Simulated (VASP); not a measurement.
# Sr2TiPd3 in VASP: single point with PBE

Aim: the single point of Sr2TiPd3 with PBE.

All numbers are computed with VASP 6.6.1; they aren't measurements. Logs are shortened: lines on timing, memory, paths and dates and some standing lists are left out, and cuts for length are marked.

### 1 The cell of the first run

The typed cell holds 6 atoms: a = 5.947 Å, b = 5.947 Å, c = 4.752 Å, α = 90.00°, β = 90.00°, γ = 120.00°.

The cell was generated, and may not be a known phase.

### 2 Single point, PBE

INCAR reads:

```
SYSTEM = Sr2TiPd3
ALGO = All
EDIFF = 1E-6
ENCUT = 550
GGA = PE
GGA_COMPAT = .FALSE.
ISEARCH = 1
ISIF = 2
ISMEAR = 0
KPAR = 4
LASPH = .TRUE.
LCHARG = .FALSE.
LREAL = .FALSE.
LWAVE = .FALSE.
NBANDS = 40
NELM = 300
PREC = Accurate
SIGMA = 0.1
```

KPOINTS reads:

```
k-points
0
G
  6 6 4
  0 0 0
```

POSCAR reads:

```
Sr2TiPd3
1.0
    5.9467451915      0.0000000038      0.0000000000
   -2.9733725990      5.1500324038      0.0000000000
    0.0000000000      0.0000000000      4.7523401807
Sr Ti Pd
2 1 3
Direct
    0.3333333333      0.6666666667      0.5000796275
    0.6666666667      0.3333333333      0.4999203725
    0.0000000000      0.0000000000      0.5000000000
    0.5000000000      0.0000000000      0.0000000000
    0.0000000000      0.5000000000      0.0000000000
    0.5000000000      0.5000000000      0.0000000000
```

Potentials or basis: VASP PAW PBE potentials, release 64 (Sr_sv, Ti_sv, Pd).

Started as:

```
> cat potpaw_PBE.64/Sr_sv/POTCAR potpaw_PBE.64/Ti_sv/POTCAR potpaw_PBE.64/Pd/POTCAR > POTCAR
> mpirun -np 4 vasp_std > vasp.out
```

OUTCAR:

```text
SYSTEM = Sr2TiPd3
   EDIFF = 1E-6
   ENCUT = 550
   GGA = PE
   ISIF = 2
   ISMEAR = 0
   LASPH = .TRUE.
   LREAL = .FALSE.
   NELM = 300
   PREC = Accurate

 ion  position               nearest neighbor table
   1  0.333  0.667  0.500-   5 2.93   4 2.93   6 2.93   5 2.93   4 2.93   6 2.93   3 3.43   3 3.43
                             3 3.43   2 3.43   2 3.43   2 3.43
   2  0.667  0.333  0.500-   5 2.93   4 2.93   6 2.93   5 2.93   4 2.93   6 2.93   3 3.43   3 3.43
                             3 3.43   1 3.43   1 3.43   1 3.43
   3  0.000  0.000  0.500-   1 3.43   2 3.43   2 3.43   1 3.43   2 3.43   1 3.43
   4  0.500  0.000  0.000-   1 2.93   2 2.93   1 2.93   2 2.93   6 2.97   6 2.97   5 2.97   5 2.97

   5  0.000  0.500  0.000-   1 2.93   2 2.93   1 2.93   2 2.93   6 2.97   6 2.97   4 2.97   4 2.97

   6  0.500  0.500  0.000-   1 2.93   2 2.93   1 2.93   2 2.93   5 2.97   5 2.97   4 2.97   4 2.97

  LATTYP: Found a hexagonal cell.
 ALAT       =     5.9467451915
 C/A-ratio  =     0.7991497916

  Lattice vectors:

 A1 = (   5.9467451915,   0.0000000038,   0.0000000000)
 A2 = (  -2.9733725990,   5.1500324038,   0.0000000000)
 A3 = (   0.0000000000,   0.0000000000,   4.7523401807)

Analysis of symmetry for initial positions (statically):
=====================================================================
 Subroutine PRICEL returns:
 Original cell was already a primitive cell.

 Routine SETGRP: Setting up the symmetry group for a
 hexagonal supercell.

 Subroutine GETGRP returns: Found 12 space group operations
 (whereof 12 operations were pure point group operations)
 out of a pool of 24 trial point group operations.

The static configuration has the point symmetry D_3d.

Analysis of symmetry for dynamics (positions and initial velocities):
=====================================================================
 Subroutine PRICEL returns:
 Original cell was already a primitive cell.

 Routine SETGRP: Setting up the symmetry group for a
 hexagonal supercell.

 Subroutine GETGRP returns: Found 12 space group operations
 (whereof 12 operations were pure point group operations)
 out of a pool of 24 trial point group operations.

The dynamic configuration has the point symmetry D_3d.

 Subroutine INISYM returns: Found 12 space group operations
 (whereof 12 operations are pure point group operations),
 and found     1 'primitive' translations

----------------------------------------------------------------------------------------

                                     Primitive cell

  volume of cell :     145.5448

  direct lattice vectors                    reciprocal lattice vectors
     5.946745191  0.000000004  0.000000000     0.168159214  0.097086768  0.000000000
    -2.973372599  5.150032404  0.000000000    -0.000000000  0.194173535  0.000000000
     0.000000000  0.000000000  4.752340181     0.000000000  0.000000000  0.210422647

  length of vectors
     5.946745191  5.946745192  4.752340181     0.194173535  0.194173535  0.210422647

  position of ions in fractional coordinates (direct lattice)
     0.333333333  0.666666667  0.500079627
     0.666666667  0.333333333  0.499920373
     0.000000000  0.000000000  0.500000000
     0.500000000  1.000000000  0.000000000
     0.000000000  0.500000000  0.000000000
     0.500000000  0.500000000  0.000000000

  ion indices of the primitive-cell ions
   primitive index   ion index
                 1           1
                 2           2
                 3           3
                 4           4
                 5           5
                 6           6

----------------------------------------------------------------------------------------

 KPOINTS: k-points

Automatic generation of k-mesh.
 Grid dimensions read from file:
 generate k-points for:    6    6    4

 Generating k-lattice:

  Cartesian coordinates                     Fractional coordinates (reciprocal lattice)
     0.028026536  0.016181128  0.000000000     0.166666667  0.000000000  0.000000000
    -0.000000000  0.032362256  0.000000000     0.000000000  0.166666667  0.000000000
     0.000000000  0.000000000  0.052605662     0.000000000  0.000000000  0.250000000

  Length of vectors
     0.032362256  0.032362256  0.052605662

  Shift w.r.t. Gamma in fractional coordinates (k-lattice)
     0.000000000  0.000000000  0.000000000

 Subroutine IBZKPT returns following result:
 ===========================================

 Found     24 irreducible k-points:

 Following reciprocal coordinates:
            Coordinates               Weight
  0.000000  0.000000  0.000000      1.000000
  0.166667  0.000000  0.000000      6.000000
  0.333333  0.000000  0.000000      6.000000
  0.500000  0.000000  0.000000      3.000000
  0.166667  0.166667  0.000000      6.000000
  0.333333  0.166667  0.000000     12.000000
[... 16 lines left out ...]
  0.333333  0.166667  0.500000     12.000000
  0.333333  0.333333  0.500000      2.000000
   k-points           NKPTS =     24   k-points in BZ     NKDIM =     24   number of bands    NBANDS=     40
   number of dos      NEDOS =    301   number of ions     NIONS =      6
   total plane-waves  NPLWV =  82944
   dimension x,y,z NGX =    48 NGY =   48 NGZ =   36
   dimension x,y,z NGXF=    96 NGYF=   96 NGZF=   72
   ions per type =               2   1   3
   NGX,Y,Z   is equivalent  to a cutoff of  13.42, 13.42, 12.59 a.u.
   NGXF,Y,Z  is equivalent  to a cutoff of  26.84, 26.84, 25.19 a.u.
 SYSTEM =  Sr2TiPd3
   PREC   = accura    normal or accurate (medium, high low for compatibility)
   ISTART =      0    job   : 0-new  1-cont  2-samecut
   ICHARG =      2    charge: 1-file 2-atom 10-const
   ISPIN  =      1    spin polarized calculation?
   LNONCOLLINEAR =      F non collinear calculations
   LSORBIT =      F    spin-orbit coupling
   LASPH  =      T    aspherical Exc in radial PAW
   ENCUT  =  550.0 eV  40.42 Ry    6.36 a.u.  11.37 11.37  9.09*2*pi/ulx,y,z
   NELM   =    300;   NELMIN=  2; NELMDL= -5     # of ELM steps
   EDIFF  = 0.1E-05   stopping-criterion for ELM
   LREAL  =      F    real-space projection
   EDIFFG = 0.1E-04   stopping-criterion for IOM
   NSW    =      0    number of steps for IOM
   IBRION =     -1    ionic relax: 0-MD 1-quasi-New 2-CG
   NFREE  =      0    steps in history (QN), initial steepest desc. (CG)
   ISIF   =      2    stress and relaxation
   ISYM   =      2    0-nonsym 1-usesym 2-fastsym
   POTIM  = 0.5000    time-step for ionic-motion
   TEBEG  =    0.0;   TEEND  =   0.0 temperature during run
   PSTRESS=    0.0 pullay stress
   NELECT =      62.0000    total number of electrons
   NUPDOWN=      -1.0000    fix difference up-down
   EMIN   =  10.00;   EMAX   =-10.00  energy-range for DOS
   EFERMI =   0.00;   METHOD = LEGACY
   ISMEAR =     0;   SIGMA  =   0.10  broadening in eV -4-tet -1-fermi 0-gaus
   EFERMI_NEDOS =   21; number of points for ismear=-14 and -15
   IALGO  =     58    algorithm
   IMIX   =      4    mixing-type and parameters
     AMIX     =   0.40;   BMIX     =  1.00
     AMIX_MAG =   1.60;   BMIX_MAG =  1.00
  volume/ion in A,a.u.               =      24.26       163.70
  Fermi-wavevector in a.u.,A,eV,Ry     =   1.231799  2.327762 20.644506  1.517328
  Thomas-Fermi vector in A             =   2.366594
   LORBIT       =      0    0 simple, 1 ext, 2 COOP (PROOUT), +10 PAW based schemes
   GGA     = PE    functional components
   LHFCALC =     F    Hartree Fock is set to
   AEXX    =    0.0000 exact exchange contribution
   IVDW    =     0    specifies the selected vdW correction
   LEPSILON=     F    determine dielectric tensor
   LRPA    =     F    only Hartree local field effects (RPA)
 non-spin polarized calculation
 Gauss-broadening in eV      SIGMA  =   0.10
  energy-cutoff  :      550.00
  volume of cell :      145.54
 maximum number of plane-waves:      4303
 NGX is ok and might be reduce to    48

 number of electron      61.9999990 magnetization

 Free energy of the ion-electron system (eV)
  ---------------------------------------------------
  ext. energy  EPLUGINS =         0.00000000
  ---------------------------------------------------
  free energy    TOTEN  =       -24.69461677 eV

  energy without entropy =      -24.64648452  energy(sigma->0) =      -24.67055065

 E-fermi :   4.7873     XC(G=0): -10.1732

 val. band max:        4.7771094000   @ k =   0.3333   0.3333   0.5000
 cond. band min:       4.7904219782   @ k =   0.5000   0.0000   0.5000
 fundamental gap:      0.0133125782
 Fermi energy:         4.7873111731

 k-point     1 :       0.0000    0.0000    0.0000
  band No.  band energies     occupation
      1     -52.9929      2.00000
      2     -29.8655      2.00000
      3     -29.7463      2.00000
      4     -29.3613      2.00000
      5     -29.1768      2.00000
      6     -29.1768      2.00000
[... 32 lines left out ...]
     39       7.1679      0.00000
     40       7.6361      0.00000

 k-point     2 :       0.1667    0.0000    0.0000
  band No.  band energies     occupation
      1     -52.9929      2.00000
      2     -29.8594      2.00000
      3     -29.7534      2.00000
      4     -29.3613      2.00000
      5     -29.1768      2.00000
      6     -29.1758      2.00000
[... 32 lines left out ...]
     39       7.3011      0.00000
     40       7.8660      0.00000

 k-point     3 :       0.3333    0.0000    0.0000
  band No.  band energies     occupation
      1     -52.9929      2.00000
      2     -29.8430      2.00000
      3     -29.7720      2.00000
      4     -29.3613      2.00000
      5     -29.1768      2.00000
      6     -29.1739      2.00000
[... 853 lines left out ...]
  band No.  band energies     occupation
      1     -52.9929      2.00000
      2     -29.8257      2.00000
      3     -29.7865      2.00000
      4     -29.3621      2.00000
      5     -29.1760      2.00000
      6     -29.1735      2.00000
[... 32 lines left out ...]
     39       7.4084      0.00000
     40       8.1238      0.00000

 k-point    24 :       0.3333    0.3333    0.5000
  band No.  band energies     occupation
      1     -52.9929      2.00000
      2     -29.8064      2.00000
      3     -29.8064      2.00000
      4     -29.3621      2.00000
      5     -29.1745      2.00000
      6     -29.1745      2.00000
[... 32 lines left out ...]
     39       7.3023      0.00000
     40       9.2281      0.00000

------------------------ aborting loop because EDIFF is reached ----------------------------------------

  FORCE on cell =-STRESS in cart. coord.  units (eV):
  Direction    XX          YY          ZZ          XY          YZ          ZX
  --------------------------------------------------------------------------------------
  -------------------------------------------------------------------------------------
  Total        0.3567958      0.3567958      0.3851386      0.0000000      0.0000000      0.0000000
  in kB        3.9276566      3.9276566      4.2396583      0.0000000      0.0000000      0.0000000
  external PRESSURE =       4.0316571 kB  Pullay stress =       0.0000000 kB

 VOLUME and BASIS-vectors are now :
 -----------------------------------------------------------------------------
  energy-cutoff  :      550.00
  volume of cell :      145.54
      direct lattice vectors                 reciprocal lattice vectors
     5.946745191  0.000000004  0.000000000     0.168159214  0.097086768  0.000000000
    -2.973372599  5.150032404  0.000000000    -0.000000000  0.194173535  0.000000000
     0.000000000  0.000000000  4.752340181     0.000000000  0.000000000  0.210422647

 POSITION                                       TOTAL-FORCE (eV/Angst)
 -----------------------------------------------------------------------------------
     -0.00000      3.43335      2.37655        -0.000000     -0.000000     -0.002316
      2.97337      1.71668      2.37579        -0.000000      0.000000      0.002316
      0.00000      0.00000      2.37617         0.000000      0.000000      0.000000
      2.97337      0.00000      0.00000         0.000000      0.000000      0.000000
     -1.48669      2.57502      0.00000         0.000000      0.000000      0.000000
      1.48669      2.57502      0.00000         0.000000      0.000000      0.000000
 -----------------------------------------------------------------------------------
    total drift:                               -0.000000      0.000000      0.000000

  FREE ENERGIE OF THE ION-ELECTRON SYSTEM (eV)
  ---------------------------------------------------
  free  energy   TOTEN  =       -24.6946167748 eV

  energy  without entropy=      -24.6464836197  energy(sigma->0) =      -24.67055020
```

It took 2.7 min on 4 MPI ranks of Intel Xeon Platinum 8375C at 2.90GHz (Ice Lake), shared host; peak memory 0.48 GiB.

What came out:

```
Free energy            : -24.6946 eV
Pressure               : 0.4 GPa
Band gap on the k mesh : zero (bands 31 and 32 overlap by 0.76 eV)
```

Forces in eV/Å, atoms in the order of the input:
```
Sr   0.000  0.000 -0.002
Sr   0.000  0.000  0.002
Ti   0.000  0.000  0.000
Pd   0.000  0.000  0.000
Pd   0.000  0.000  0.000
Pd   0.000  0.000  0.000
```
